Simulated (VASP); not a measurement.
The system is PbO2.

```xyz
3
Lattice="3.1700 0.0000 0.0000 -1.5850 2.7453 0.0000 0.0000 0.0000 5.0720" Properties=species:S:1:pos:R:3 pbc="T T T"
Pb    0.0000    0.0000    0.0000
O     0.0000    1.8302    1.2680
O     1.5850    0.9151    3.8040
```

- Program: VASP 6.6.1
- Task: relaxation of cell and atoms
- Functional: PBE
- Potentials or basis: VASP PAW PBE potentials, release 64 (Pb_d, O)
- Cutoff: 600 eV
- k mesh: 7 × 7 × 4
- Occupations: fermi-dirac, width 0.02 eV
- Spin: no spin polarisation

At the start: pressure 9.5 GPa; volume 14.71 Å³/atom.

Question: Where does the relaxation end?

Answer: Over 17 steps the energy falls by 187.1 meV/atom and the volume is 17.20 Å³/atom (+16.9 %); space group P-3m1 (No. 164, to 0.1 Å) before and after.

Step by step:
```csv
step,energy change (eV),largest force (eV/Å),pressure (GPa),volume (Å³)
1,0.0000,1.0194,9.51,44.14
2,-0.4282,1.0774,-5.60,49.76
3,-0.4286,1.0823,-4.95,49.42
4,-0.5480,0.0799,0.57,47.33
5,-0.5480,0.0658,0.65,47.30
6,-0.5494,0.0680,0.07,47.66
7,-0.5496,0.0690,-0.19,47.82
8,-0.5508,0.0321,0.00,47.95
9,-0.5527,0.0804,0.60,48.35
10,-0.5537,0.0707,0.45,48.56
11,-0.5560,0.0423,0.07,49.19
12,-0.5582,0.0117,-0.64,50.45
13,-0.5597,0.0005,-0.33,50.65
14,-0.5609,0.0358,0.50,51.15
15,-0.5610,0.0298,0.36,51.06
16,-0.5613,0.0026,0.21,51.38
17,-0.5613,0.0166,0.09,51.61
```

Final structure:
```
Pb O
1.0
     3.41540    0.00000    0.00000
    -1.70770    2.95782    0.00000
     0.00000    0.00000    5.10853
Pb O
1 2
Direct
  0.00000 0.00000 0.00000
  0.33333 0.66667 0.20865
  0.66667 0.33333 0.79135
```

Caveat: the volume moved by over 15 % at a fixed basis, so the end points are rough.

Cost: the PBE cell relaxation behind this (3 atoms in its input) took 6.6 min of wall time on one MPI rank of Intel Xeon 8481C. The command was `mpirun -np 1 vasp_std > vasp.out`. The host was shared with other jobs, which can slow a run.
